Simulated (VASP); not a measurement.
# Cr (Fm-3m) in VASP: further runs, part 2 of 2

VASP 6.6.1. Earlier steps stand in the parts before.

**4. Single point, LDA (volume scaled by 0.88)**

The input, INCAR:

```
SYSTEM = Cr
PREC     = Accurate       ! precision mode
ENCUT    = 500            ! plane-wave cutoff, eV
EDIFF    = 1E-6           ! SCF threshold, eV
ISMEAR   = -1             ! smearing method
SIGMA    = 0.1            ! smearing width, eV
LREAL    = .FALSE.        ! projectors in reciprocal space
LASPH    = .TRUE.         ! aspherical terms in the spheres
NELM     = 120            ! most SCF steps
ALGO     = Normal         ! electronic algorithm
ISIF     = 2              ! what is computed and relaxed
LWAVE    = .FALSE.        ! write WAVECAR
LCHARG   = .FALSE.        ! write CHGCAR
GGA      = CA             ! functional
NBANDS   = 12             ! bands
GGA_COMPAT= .FALSE.
```

The input, KPOINTS:

```
regular mesh
0
G
  25 25 25
  0 0 0
```

The input, POSCAR:

```
Cr
1.0
    0.0000000000      1.6987168587      1.6987168587
    1.6987168587      0.0000000000      1.6987168587
    1.6987168587      1.6987168587      0.0000000000
Cr
1
Direct
    0.0000000000      0.0000000000      0.0000000000
```

Potentials or basis: VASP PAW LDA potentials, release 64 (Cr_pv).

On the command line:

```sh
> cat potpaw_LDA.64/Cr_pv/POTCAR > POTCAR
> mpirun -np 1 vasp_std > vasp.out
```

OUTCAR:

```text
SYSTEM = Cr
   PREC = Accurate
   ENCUT = 500
   EDIFF = 1E-6
   ISMEAR = -1
   LREAL = .FALSE.
   LASPH = .TRUE.
   NELM = 120
   ISIF = 2
   GGA = CA

 ion  position               nearest neighbor table
   1  0.000  0.000  0.000-

  LATTYP: Found a face centered cubic cell.
 ALAT       =     3.3974337174

  Lattice vectors:

 A1 = (   0.0000000000,   1.6987168587,   1.6987168587)
 A2 = (   1.6987168587,   0.0000000000,   1.6987168587)
 A3 = (   1.6987168587,   1.6987168587,   0.0000000000)

Analysis of symmetry for initial positions (statically):
=====================================================================
 Subroutine PRICEL returns:
 Original cell was already a primitive cell.

 Routine SETGRP: Setting up the symmetry group for a
 face centered cubic supercell.

 Subroutine GETGRP returns: Found 48 space group operations
 (whereof 48 operations were pure point group operations)
 out of a pool of 48 trial point group operations.

The static configuration has the point symmetry O_h .

Analysis of symmetry for dynamics (positions and initial velocities):
=====================================================================
 Subroutine PRICEL returns:
 Original cell was already a primitive cell.

 Routine SETGRP: Setting up the symmetry group for a
 face centered cubic supercell.

 Subroutine GETGRP returns: Found 48 space group operations
 (whereof 48 operations were pure point group operations)
 out of a pool of 48 trial point group operations.

The dynamic configuration has the point symmetry O_h .

 Subroutine INISYM returns: Found 48 space group operations
 (whereof 48 operations are pure point group operations),
 and found     1 'primitive' translations

----------------------------------------------------------------------------------------

                                     Primitive cell

  volume of cell :       9.8038

  direct lattice vectors                    reciprocal lattice vectors
     0.000000000  1.698716859  1.698716859    -0.294339812  0.294339812  0.294339812
     1.698716859  0.000000000  1.698716859     0.294339812 -0.294339812  0.294339812
     1.698716859  1.698716859  0.000000000     0.294339812  0.294339812 -0.294339812

  length of vectors
     2.402348420  2.402348420  2.402348420     0.509811508  0.509811508  0.509811508

  position of ions in fractional coordinates (direct lattice)
     0.000000000  0.000000000  0.000000000

  ion indices of the primitive-cell ions
   primitive index   ion index
                 1           1

----------------------------------------------------------------------------------------

 KPOINTS: regular mesh

Automatic generation of k-mesh.
 Grid dimensions read from file:
 generate k-points for:   25   25   25

 Generating k-lattice:

  Cartesian coordinates                     Fractional coordinates (reciprocal lattice)
    -0.011773592  0.011773592  0.011773592     0.040000000  0.000000000  0.000000000
     0.011773592 -0.011773592  0.011773592     0.000000000  0.040000000  0.000000000
     0.011773592  0.011773592 -0.011773592     0.000000000  0.000000000  0.040000000

  Length of vectors
     0.020392460  0.020392460  0.020392460

  Shift w.r.t. Gamma in fractional coordinates (k-lattice)
     0.000000000  0.000000000  0.000000000

 Subroutine IBZKPT returns following result:
 ===========================================

 Found    455 irreducible k-points:

 Following reciprocal coordinates:
            Coordinates               Weight
  0.000000  0.000000  0.000000      1.000000
  0.040000  0.000000  0.000000      8.000000
  0.080000  0.000000  0.000000      8.000000
  0.120000  0.000000  0.000000      8.000000
  0.160000  0.000000  0.000000      8.000000
  0.200000  0.000000  0.000000      8.000000
[... 16 lines left out ...]
  0.400000  0.040000  0.000000     24.000000
  0.440000  0.040000  0.000000     24.000000
 [... further k-points ...]
   k-points           NKPTS =    455   k-points in BZ     NKDIM =    455   number of bands    NBANDS=     12
   number of dos      NEDOS =    301   number of ions     NIONS =      1
   total plane-waves  NPLWV =   5832
   dimension x,y,z NGX =    18 NGY =   18 NGZ =   18
   dimension x,y,z NGXF=    36 NGYF=   36 NGZF=   36
   ions per type =               1
   NGX,Y,Z   is equivalent  to a cutoff of  12.46, 12.46, 12.46 a.u.
   NGXF,Y,Z  is equivalent  to a cutoff of  24.91, 24.91, 24.91 a.u.
 SYSTEM =  Cr
   PREC   = accura    normal or accurate (medium, high low for compatibility)
   ISTART =      0    job   : 0-new  1-cont  2-samecut
   ICHARG =      2    charge: 1-file 2-atom 10-const
   ISPIN  =      1    spin polarized calculation?
   LNONCOLLINEAR =      F non collinear calculations
   LSORBIT =      F    spin-orbit coupling
   LASPH  =      T    aspherical Exc in radial PAW
   ENCUT  =  500.0 eV  36.75 Ry    6.06 a.u.   4.38  4.38  4.38*2*pi/ulx,y,z
   NELM   =    120;   NELMIN=  2; NELMDL= -5     # of ELM steps
   EDIFF  = 0.1E-05   stopping-criterion for ELM
   LREAL  =      F    real-space projection
   EDIFFG = 0.1E-04   stopping-criterion for IOM
   NSW    =      0    number of steps for IOM
   IBRION =     -1    ionic relax: 0-MD 1-quasi-New 2-CG
   NFREE  =      0    steps in history (QN), initial steepest desc. (CG)
   ISIF   =      2    stress and relaxation
   ISYM   =      2    0-nonsym 1-usesym 2-fastsym
   POTIM  = 0.5000    time-step for ionic-motion
   TEBEG  =    0.0;   TEEND  =   0.0 temperature during run
   PSTRESS=    0.0 pullay stress
   NELECT =      12.0000    total number of electrons
   NUPDOWN=      -1.0000    fix difference up-down
   EMIN   =  10.00;   EMAX   =-10.00  energy-range for DOS
   EFERMI =   0.00;   METHOD = LEGACY
   ISMEAR =    -1;   SIGMA  =   0.10  broadening in eV -4-tet -1-fermi 0-gaus
   EFERMI_NEDOS =   21; number of points for ismear=-14 and -15
   IALGO  =     38    algorithm
   IMIX   =      4    mixing-type and parameters
     AMIX     =   0.40;   BMIX     =  1.00
     AMIX_MAG =   1.60;   BMIX_MAG =  1.00
  volume/ion in A,a.u.               =       9.80        66.16
  Fermi-wavevector in a.u.,A,eV,Ry     =   1.751207  3.309302 41.725359  3.066727
  Thomas-Fermi vector in A             =   2.821777
   LORBIT       =      0    0 simple, 1 ext, 2 COOP (PROOUT), +10 PAW based schemes
   GGA     = CA    functional components
   LHFCALC =     F    Hartree Fock is set to
   AEXX    =    0.0000 exact exchange contribution
   IVDW    =     0    specifies the selected vdW correction
   LEPSILON=     F    determine dielectric tensor
   LRPA    =     F    only Hartree local field effects (RPA)
 non-spin polarized calculation
  energy-cutoff  :      500.00
  volume of cell :        9.80
 maximum number of plane-waves:       263
 NGX is ok and might be reduce to    18
   NGX =  9   NGY =  9   NGZ =  9

 number of electron      12.0000010 magnetization

 Free energy of the ion-electron system (eV)
  ---------------------------------------------------
  ext. energy  EPLUGINS =         0.00000000
  ---------------------------------------------------
  free energy    TOTEN  =       -10.06967523 eV

  energy without entropy =      -10.02363623  energy(sigma->0) =      -10.04665573

 E-fermi :  13.0276     XC(G=0): -14.9706

 val. band max:       13.0255795039   @ k =   0.4800   0.1200   0.0400
 cond. band min:      13.0284377140   @ k =   0.3600   0.1200   0.0000
 fundamental gap:      0.0028582101
 Fermi energy:        13.0276300837

 k-point     1 :       0.0000    0.0000    0.0000
  band No.  band energies     occupation
      1     -28.5490      2.00000
      2     -28.5490      2.00000
      3     -28.5490      2.00000
      4       5.0457      2.00000
      5      12.4052      1.99605
      6      12.4052      1.99605
      7      12.4052      1.99605
      8      14.6810      0.00000
      9      14.6810      0.00000
     10      19.0535      0.00000
     11      34.0513      0.00000
     12      40.8304      0.00000

 k-point     2 :       0.0400    0.0000    0.0000
  band No.  band energies     occupation
      1     -28.5755      2.00000
      2     -28.5522      2.00000
      3     -28.5522      2.00000
      4       5.1241      2.00000
      5      12.3633      1.99740
      6      12.4340      1.99473
      7      12.4340      1.99473
      8      14.6629      0.00000
      9      14.6629      0.00000
     10      19.0535      0.00000
     11      34.1218      0.00000
     12      40.1933      0.00000
[... 316 lines left out ...]
 k-point    24 :       0.4400    0.0400    0.0000
  band No.  band energies     occupation
      1     -30.0468      2.00000
      2     -28.7460      2.00000
      3     -28.7431      2.00000
      4       8.3671      2.00000
      5      12.1802      1.99958
      6      12.3274      1.99818
      7      13.7229      0.00191
      8      16.2168      0.00000
      9      16.2809      0.00000
     10      19.0530      0.00000
     11      25.8459      0.00000
     12      33.3095      0.00000

 [... further k-points ...]
[... 5 lines left out ...]
  --------------------------------------------------------------------------------------
  -------------------------------------------------------------------------------------
  Total        2.7962691      2.7962691      2.7962691      0.0000000      0.0000000      0.0000000
  in kB      456.9793298    456.9793298    456.9793298      0.0000000      0.0000000      0.0000000
  external PRESSURE =     456.9793298 kB  Pullay stress =       0.0000000 kB

 VOLUME and BASIS-vectors are now :
 -----------------------------------------------------------------------------
  energy-cutoff  :      500.00
  volume of cell :        9.80
      direct lattice vectors                 reciprocal lattice vectors
     0.000000000  1.698716859  1.698716859    -0.294339812  0.294339812  0.294339812
     1.698716859  0.000000000  1.698716859     0.294339812 -0.294339812  0.294339812
     1.698716859  1.698716859  0.000000000     0.294339812  0.294339812 -0.294339812

 POSITION                                       TOTAL-FORCE (eV/Angst)
 -----------------------------------------------------------------------------------
      0.00000      0.00000      0.00000         0.000000      0.000000      0.000000
 -----------------------------------------------------------------------------------
    total drift:                                0.000000     -0.000000     -0.000000

  FREE ENERGIE OF THE ION-ELECTRON SYSTEM (eV)
  ---------------------------------------------------
  free  energy   TOTEN  =       -10.0696752310 eV

  energy  without entropy=      -10.0236362262  energy(sigma->0) =      -10.04665573
```

It took 40 s on 1 thread of Intel Xeon Platinum 8259CL at 2.50GHz (Skylake/Cascade Lake), shared host; peak memory 0.15 GiB.

What came out:

```yaml
Free_energy: -10.0697 eV
Pressure: 45.7 GPa
Band_gap_on_the_k_mesh: zero (band 6 reaches 16.24 eV, above the bottom of band 7 at 12.41 eV)
```

Caveat: the run has no spin polarisation.

**5. Single point, LDA**

The input, INCAR:

```
SYSTEM = Cr
PREC = Accurate ; ENCUT = 500
EDIFF = 1E-6 ; ISMEAR = -1
SIGMA = 0.1 ; LREAL = .FALSE.
LASPH = .TRUE. ; NELM = 120
ALGO = Normal ; ISIF = 2
LWAVE = .FALSE. ; LCHARG = .FALSE.
NBANDS = 12 ; GGA_COMPAT = .FALSE.
```

The input, KPOINTS:

```
Automatic mesh
0
G
  25 25 25
  0 0 0
```

The input, POSCAR:

```
Cr
1.0
    0.0000000000      1.7726654200      1.7726654200
    1.7726654200      0.0000000000      1.7726654200
    1.7726654200      1.7726654200      0.0000000000
Cr
1
Direct
    0.0000000000      0.0000000000      0.0000000000
```

On the command line:

```sh
> cat potpaw_LDA.64/Cr_pv/POTCAR > POTCAR
> mpirun -np 1 vasp_std > vasp.out
```

It took 38 s on 1 thread of Intel Xeon Platinum 8259CL at 2.50GHz (Skylake/Cascade Lake), shared host; peak memory 0.16 GiB.

Results (log left out):

* Free energy: -10.2428 eV
* Pressure: 0.0 GPa
* Band gap on the k mesh: zero (band 6 reaches 13.74 eV, above the bottom of band 7 at 10.56 eV)

Levels at points of the mesh, in eV from the Fermi level:
```tsv
k point	band 3	band 4	band 5	band 6	band 7	band 8	band 9	band 10
(0.00, 0.00, 0.00)	-41.85	-7.64	-0.49	-0.49	-0.49	1.40	1.40	5.84
```

Caveat: the run has no spin polarisation.

**6. Summary**

| task | cell | k mesh | gap on the mesh (eV) | pressure (GPa) |
| --- | --- | --- | --- | --- |
| single point | a = 2.507 Å, angles 60.0°, 1 atom | 15 × 15 × 15 | none | -0.1 |
| relaxation of cell and atoms | relaxed from a = 2.569 Å, angles 60.0°, 1 atom | 15 × 15 × 15 | none | -0.1 |
| single point | a = 2.402 Å, angles 60.0°, 1 atom | 25 × 25 × 25 | none | 45.7 |
| single point | a = 2.507 Å, angles 60.0°, 1 atom | 25 × 25 × 25 | none | 0.0 |

Alike in all rows: level LDA; potentials or basis VASP PAW LDA potentials, release 64 (Cr_pv); no spin polarisation; cutoff (eV) 500; smearing fermi-dirac 0.1 eV.

Caveats: the run has no spin polarisation.

Absolute energies hang on the potentials; compare differences alone.
